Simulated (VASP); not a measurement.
Runs of VASP 6.6.1 on CdSe. The structure is that of space group P6_3mc (No. 186), or close to it. The cells are those of the table. 

```tsv
cell	gap on the mesh (eV)	pressure (GPa)	largest force (eV/Å)
a = 4.222, b = 4.222, c = 6.881 Å, angles 90.0, 90.0, 120.0°, 4 atoms	(a)	5.5	0.01
a = 4.341, b = 4.341, c = 7.075 Å, angles 90.0, 90.0, 120.0°, 4 atoms	1.10	0.2	-
a = 4.398, b = 4.398, c = 7.168 Å, angles 90.0, 90.0, 120.0°, 4 atoms	(c)	-1.6	-
a = 4.282, b = 4.282, c = 6.980 Å, angles 90.0, 90.0, 120.0°, 4 atoms	(b)	2.6	0.01
```

Alike in all rows: task single point; level r2SCAN; potentials or basis VASP PAW PBE potentials, release 64 (Cd, Se); no spin polarisation; k mesh 10 × 10 × 6; cutoff (eV) 520; smearing gaussian 0.05 eV.

Question: Fill in the values left out.

Answer: (a) 1.30; (b) 1.19; (c) 1.00.

Caveats: the PAW data sets were made with another functional, which shifts forces and pressure a little; the cell stands under pressure (at least some runs).

A k mesh can miss the band edges, and the runs leave out spin-orbit coupling on Cd, Se.

Time and hardware: 4 timed runs behind this (r2SCAN single point; inputs of 4 atoms) took 6.3 to 10 min of wall time each, on one MPI rank of Intel Xeon 6975P-C (Granite Rapids). Launch command: `mpirun -np 1 vasp_std > vasp.out`. The hosts were shared with other jobs.
